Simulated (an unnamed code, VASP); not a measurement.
# One calculation of MgO, two programs

```
Mg O
1.0
     3.38890    0.00000    0.00000
    -1.69445    2.93487    0.00000
     0.00000    0.00000    4.23866
Mg O
2 2
Direct
  0.66667 0.33333 0.75000
  0.33333 0.66667 0.25000
  0.66667 0.33333 0.25000
  0.33333 0.66667 0.75000
```

Alike in both runs: task single point; functional PBE; k mesh 9 × 9 × 6; occupations gaussian, width 0.05 eV; no spin polarisation.

```csv
,VASP,unnamed code
version,VASP 6.6.1,unnamed code
potentials or method,"VASP PAW PBE potentials, release 64 (Mg, O)","scalar-relativistic, plane waves, PAW"
plane-wave cutoff (eV),600,520
valence electrons in the cell,16,32
```

|  | VASP | unnamed code | unnamed code less VASP |
| --- | --- | --- | --- |
| gap on the k mesh at the Fermi level (eV) | 3.62 | 3.64 | +0.017 |
| least direct gap on the mesh (eV) | 3.62 | 3.64 | +0.017 |
| pressure (GPa) | 10.6 | 11.3 | +0.70 |
| traceless stress, the component that is largest in VASP (GPa) | -5.36 | -5.18 | +0.183 |

VASP's potentials hold 16 valence electrons a cell and the unnamed code's 32, so a difference there can come from the potentials and not from the codes.

Cost of the runs:

|  | VASP | unnamed code |
| --- | --- | --- |
| wall time | not given | 2.5 s |
| run on | 1 core | 1 thread |
| processor | Intel Xeon 8259CL | Arm Neoverse V2 |
| launch command | `mpirun -np 1 vasp_std > vasp.out` | `dft run input.yaml --threads 1 --pin off --max-ram 2048MiB --backend cpu --events-out ev --progress --plain --runs-dir out` |

Each run was timed once on a shared host, so it is rough. A time includes anything else that the run computed. The unnamed code was a development build.
